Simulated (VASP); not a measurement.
# ZnO in VASP: single point with PBE

Aim: the single point of ZnO with PBE.

Program: VASP 6.6.1. These are calculated values, not measurements. Logs are shortened: lines on timing, memory, paths and dates and some standing lists are left out, and cuts for length are marked.

### 1 The cell of the first run

The cell holds a slab with vacuum, 2 atoms: a = 3.278 Å, b = 3.278 Å, c = 28.000 Å, α = 90.00°, β = 90.00°, γ = 120.00°.

### 2 Single point, PBE

Input file INCAR:

```
SYSTEM = ZnO
PREC = Accurate ; ENCUT = 520
EDIFF = 1E-6 ; ISMEAR = 0
SIGMA = 0.1 ; LREAL = .FALSE.
LASPH = .TRUE. ; NELM = 120
ALGO = Normal ; ISIF = 2
LWAVE = .FALSE. ; LCHARG = .TRUE.
LDIPOL = .TRUE. ; IDIPOL = 3
DIPOL = 0.5 0.5 0.500 ; GGA = PE
LELF = .TRUE. ; LVHAR = .TRUE.
LVACPOTAV = .TRUE. ; NBANDS = 16
GGA_COMPAT = .FALSE. ; NELMDL = -8
```

Input file KPOINTS:

```
Automatic mesh
0
G
  9 9 1
  0 0 0
```

Input file POSCAR:

```
ZnO
1.0
    3.2783407279      0.0000000000      0.0000000000
   -1.6391703640      2.8391263526      0.0000000000
    0.0000000000      0.0000000000     28.0000000000
Zn O
1 1
Direct
    0.3333333333      0.6666666667      0.4999999364
    0.6666666667      0.3333333333      0.5000000636
```

Potentials or basis: VASP PAW PBE potentials, release 64 (Zn, O).

On the command line:

```
$ cat potpaw_PBE.64/Zn/POTCAR potpaw_PBE.64/O/POTCAR > POTCAR
$ mpirun -np 1 vasp_std > vasp.out
```

OUTCAR:

```text
SYSTEM = ZnO
   PREC = Accurate
   ENCUT = 520
   EDIFF = 1E-6
   ISMEAR = 0
   LREAL = .FALSE.
   LASPH = .TRUE.
   NELM = 120
   ISIF = 2
   GGA = PE
   NELMDL = -8

 ion  position               nearest neighbor table
   1  0.333  0.667  0.500-   2 1.89   2 1.89   2 1.89
   2  0.667  0.333  0.500-   1 1.89   1 1.89   1 1.89

  LATTYP: Found a hexagonal cell.
 ALAT       =     3.2783407279
 C/A-ratio  =     8.5409060021

  Lattice vectors:

 A1 = (   3.2783407279,   0.0000000000,   0.0000000000)
 A2 = (  -1.6391703640,   2.8391263526,   0.0000000000)
 A3 = (   0.0000000000,   0.0000000000,  28.0000000000)

Analysis of symmetry for initial positions (statically):
=====================================================================
 Subroutine PRICEL returns:
 Original cell was already a primitive cell.

 Routine SETGRP: Setting up the symmetry group for a
 hexagonal supercell.

 Subroutine GETGRP returns: Found 12 space group operations
 (whereof 12 operations were pure point group operations)
 out of a pool of 24 trial point group operations.

The static configuration has the point symmetry D_3h.

Analysis of symmetry for dynamics (positions and initial velocities):
=====================================================================
 Subroutine PRICEL returns:
 Original cell was already a primitive cell.

 Routine SETGRP: Setting up the symmetry group for a
 hexagonal supercell.

 Subroutine GETGRP returns: Found 12 space group operations
 (whereof 12 operations were pure point group operations)
 out of a pool of 24 trial point group operations.

The dynamic configuration has the point symmetry D_3h.

 Subroutine INISYM returns: Found 12 space group operations
 (whereof 12 operations are pure point group operations),
 and found     1 'primitive' translations

----------------------------------------------------------------------------------------

                                     Primitive cell

  volume of cell :     260.6135

  direct lattice vectors                    reciprocal lattice vectors
     3.278340728  0.000000000  0.000000000     0.305032357  0.176110514  0.000000000
    -1.639170364  2.839126353  0.000000000     0.000000000  0.352221027  0.000000000
     0.000000000  0.000000000 28.000000000     0.000000000  0.000000000  0.035714286

  length of vectors
     3.278340728  3.278340728 28.000000000     0.352221027  0.352221027  0.035714286

  position of ions in fractional coordinates (direct lattice)
     0.333333333  0.666666667  0.499999936
     0.666666667  0.333333333  0.500000064

  ion indices of the primitive-cell ions
   primitive index   ion index
                 1           1
                 2           2

----------------------------------------------------------------------------------------

 KPOINTS: Automatic mesh

Automatic generation of k-mesh.
 Grid dimensions read from file:
 generate k-points for:    9    9    1

 Generating k-lattice:

  Cartesian coordinates                     Fractional coordinates (reciprocal lattice)
     0.033892484  0.019567835  0.000000000     0.111111111  0.000000000  0.000000000
     0.000000000  0.039135670  0.000000000     0.000000000  0.111111111  0.000000000
     0.000000000  0.000000000  0.035714286     0.000000000  0.000000000  1.000000000

  Length of vectors
     0.039135670  0.039135670  0.035714286

  Shift w.r.t. Gamma in fractional coordinates (k-lattice)
     0.000000000  0.000000000  0.000000000

 Subroutine IBZKPT returns following result:
 ===========================================

 Found     12 irreducible k-points:

 Following reciprocal coordinates:
            Coordinates               Weight
  0.000000  0.000000  0.000000      1.000000
  0.111111  0.000000  0.000000      6.000000
  0.222222 -0.000000  0.000000      6.000000
  0.333333 -0.000000  0.000000      6.000000
  0.444444 -0.000000  0.000000      6.000000
  0.111111  0.111111  0.000000      6.000000
  0.222222  0.111111  0.000000     12.000000
  0.333333  0.111111  0.000000     12.000000
  0.444444  0.111111  0.000000      6.000000
  0.222222  0.222222  0.000000      6.000000
  0.333333  0.222222  0.000000     12.000000
  0.333333  0.333333  0.000000      2.000000
   k-points           NKPTS =     12   k-points in BZ     NKDIM =     12   number of bands    NBANDS=     16
   number of dos      NEDOS =    301   number of ions     NIONS =      2
   total plane-waves  NPLWV = 120960
   dimension x,y,z NGX =    24 NGY =   24 NGZ =  210
   dimension x,y,z NGXF=    48 NGYF=   48 NGZF=  420
   ions per type =               1   1
   NGX,Y,Z   is equivalent  to a cutoff of  12.17, 12.17, 12.47 a.u.
   NGXF,Y,Z  is equivalent  to a cutoff of  24.34, 24.34, 24.94 a.u.
 SYSTEM =  ZnO
   PREC   = accura    normal or accurate (medium, high low for compatibility)
   ISTART =      0    job   : 0-new  1-cont  2-samecut
   ICHARG =      2    charge: 1-file 2-atom 10-const
   ISPIN  =      1    spin polarized calculation?
   LNONCOLLINEAR =      F non collinear calculations
   LSORBIT =      F    spin-orbit coupling
   LASPH  =      T    aspherical Exc in radial PAW
   ENCUT  =  520.0 eV  38.22 Ry    6.18 a.u.   6.10  6.10 52.06*2*pi/ulx,y,z
   NELM   =    120;   NELMIN=  2; NELMDL= -8     # of ELM steps
   EDIFF  = 0.1E-05   stopping-criterion for ELM
   LREAL  =      F    real-space projection
   EDIFFG = 0.1E-04   stopping-criterion for IOM
   NSW    =      0    number of steps for IOM
   IBRION =     -1    ionic relax: 0-MD 1-quasi-New 2-CG
   NFREE  =      0    steps in history (QN), initial steepest desc. (CG)
   ISIF   =      2    stress and relaxation
   ISYM   =      2    0-nonsym 1-usesym 2-fastsym
   POTIM  = 0.5000    time-step for ionic-motion
   TEBEG  =    0.0;   TEEND  =   0.0 temperature during run
   PSTRESS=    0.0 pullay stress
   NELECT =      18.0000    total number of electrons
   NUPDOWN=      -1.0000    fix difference up-down
   EMIN   =  10.00;   EMAX   =-10.00  energy-range for DOS
   EFERMI =   0.00;   METHOD = LEGACY
   ISMEAR =     0;   SIGMA  =   0.10  broadening in eV -4-tet -1-fermi 0-gaus
   EFERMI_NEDOS =   21; number of points for ismear=-14 and -15
   IALGO  =     38    algorithm
   IMIX   =      4    mixing-type and parameters
     AMIX     =   0.40;   BMIX     =  1.00
     AMIX_MAG =   1.60;   BMIX_MAG =  1.00
  volume/ion in A,a.u.               =     130.31       879.35
  Fermi-wavevector in a.u.,A,eV,Ry     =   0.671687  1.269304  6.138445  0.451163
  Thomas-Fermi vector in A             =   1.747581
   LORBIT       =      0    0 simple, 1 ext, 2 COOP (PROOUT), +10 PAW based schemes
   GGA     = PE    functional components
   LHFCALC =     F    Hartree Fock is set to
   AEXX    =    0.0000 exact exchange contribution
   IVDW    =     0    specifies the selected vdW correction
   LEPSILON=     F    determine dielectric tensor
   LRPA    =     F    only Hartree local field effects (RPA)
 non-spin polarized calculation
 Gauss-broadening in eV      SIGMA  =   0.10
  energy-cutoff  :      520.00
  volume of cell :      260.61
 maximum number of plane-waves:      7086
   NGX = 13   NGY = 13   NGZ =105

 number of electron      18.0000024 magnetization

 dipolmoment           0.000000      0.000000     -0.000003 electrons x Angstroem

 Free energy of the ion-electron system (eV)
  ---------------------------------------------------
  ext. energy  EPLUGINS =         0.00000000
  ---------------------------------------------------
  free energy    TOTEN  =        -8.47953556 eV

  energy without entropy =       -8.47953556  energy(sigma->0) =       -8.47953556

 E-fermi :  -4.1158     XC(G=0):  -1.4595

 val. band max:       -4.6169970548   @ k =   0.0000   0.0000   0.0000
 cond. band min:      -2.9601873552   @ k =   0.0000   0.0000   0.0000
 fundamental gap:      1.6568096996
 Fermi energy:        -4.1157895733

 k-point     1 :       0.0000    0.0000    0.0000
  band No.  band energies     occupation
      1     -22.1082      2.00000
      2     -10.7579      2.00000
      3     -10.7579      2.00000
      4      -9.4077      2.00000
      5      -9.3690      2.00000
      6      -9.3690      2.00000
[... 8 lines left out ...]
     15       1.6055      0.00000
     16       1.6730      0.00000

 k-point     2 :       0.1111    0.0000    0.0000
  band No.  band energies     occupation
      1     -22.0536      2.00000
      2     -10.7818      2.00000
      3     -10.6752      2.00000
      4      -9.4587      2.00000
      5      -9.3910      2.00000
      6      -9.3738      2.00000
[... 8 lines left out ...]
     15       1.8479      0.00000
     16       1.8722      0.00000

 k-point     3 :       0.2222   -0.0000    0.0000
  band No.  band energies     occupation
      1     -21.9124      2.00000
      2     -10.8018      2.00000
      3     -10.4448      2.00000
      4      -9.6401      2.00000
      5      -9.3860      2.00000
      6      -9.3488      2.00000
[... 8 lines left out ...]
     15       2.4714      0.00000
     16       2.5621      0.00000

 k-point     4 :       0.3333   -0.0000    0.0000
  band No.  band energies     occupation
      1     -21.7471      2.00000
      2     -10.7269      2.00000
      3     -10.1308      2.00000
      4      -9.7988      2.00000
      5      -9.3998      2.00000
      6      -9.2916      2.00000
[... 8 lines left out ...]
     15       3.4701      0.00000
     16       3.6825      0.00000
[... 96 lines left out ...]
 k-point    10 :       0.2222    0.2222    0.0000
  band No.  band energies     occupation
      1     -21.6749      2.00000
      2     -10.6197      2.00000
      3      -9.9137      2.00000
      4      -9.8260      2.00000
      5      -9.4423      2.00000
      6      -9.2525      2.00000
[... 8 lines left out ...]
     15       4.0889      0.00000
     16       4.3391      0.00000

 k-point    11 :       0.3333    0.2222    0.0000
  band No.  band energies     occupation
      1     -21.5910      2.00000
      2     -10.4270      2.00000
      3      -9.8688      2.00000
      4      -9.6370      2.00000
      5      -9.4707      2.00000
      6      -9.0877      2.00000
[... 8 lines left out ...]
     15       5.2034      0.00000
     16       5.2789      0.00000

 k-point    12 :       0.3333    0.3333    0.0000
  band No.  band energies     occupation
      1     -21.5626      2.00000
      2     -10.3222      2.00000
      3      -9.8690      2.00000
      4      -9.5295      2.00000
      5      -9.4955      2.00000
      6      -8.7181      2.00000
[... 8 lines left out ...]
     15       6.2034      0.00000
     16       6.6924      0.00000

------------------------ aborting loop because EDIFF is reached ----------------------------------------

  FORCE on cell =-STRESS in cart. coord.  units (eV):
  Direction    XX          YY          ZZ          XY          YZ          ZX
  --------------------------------------------------------------------------------------
  -------------------------------------------------------------------------------------
  Total        0.2260739      0.2260739     -0.0215532     -0.0000000     -0.0000000      0.0000000
  in kB        1.3898379      1.3898379     -0.1325027     -0.0000000     -0.0000000      0.0000000
  external PRESSURE =       0.8823910 kB  Pullay stress =       0.0000000 kB

 VOLUME and BASIS-vectors are now :
 -----------------------------------------------------------------------------
  energy-cutoff  :      520.00
  volume of cell :      260.61
      direct lattice vectors                 reciprocal lattice vectors
     3.278340728  0.000000000  0.000000000     0.305032357  0.176110514  0.000000000
    -1.639170364  2.839126353  0.000000000     0.000000000  0.352221027  0.000000000
     0.000000000  0.000000000 28.000000000     0.000000000  0.000000000  0.035714286

 POSITION                                       TOTAL-FORCE (eV/Angst)
 -----------------------------------------------------------------------------------
     -0.00000      1.89275     14.00000         0.000000     -0.000000      0.000000
      1.63917      0.94638     14.00000        -0.000000      0.000000      0.000000
 -----------------------------------------------------------------------------------
    total drift:                                0.000005     -0.000003     -0.002368

  FREE ENERGIE OF THE ION-ELECTRON SYSTEM (eV)
  ---------------------------------------------------
  free  energy   TOTEN  =        -8.4795355605 eV

  energy  without entropy=       -8.4795355605  energy(sigma->0) =       -8.47953556

 vacuum level on the upper side and lower side of the slab         0.578         0.578
```

Wall time 78 s (1 thread of Intel Xeon 8481C, shared host); peak memory 0.36 GiB.

What came out:

```
Free energy            : -8.4795 eV
Band gap on the k mesh : 1.66 eV
```
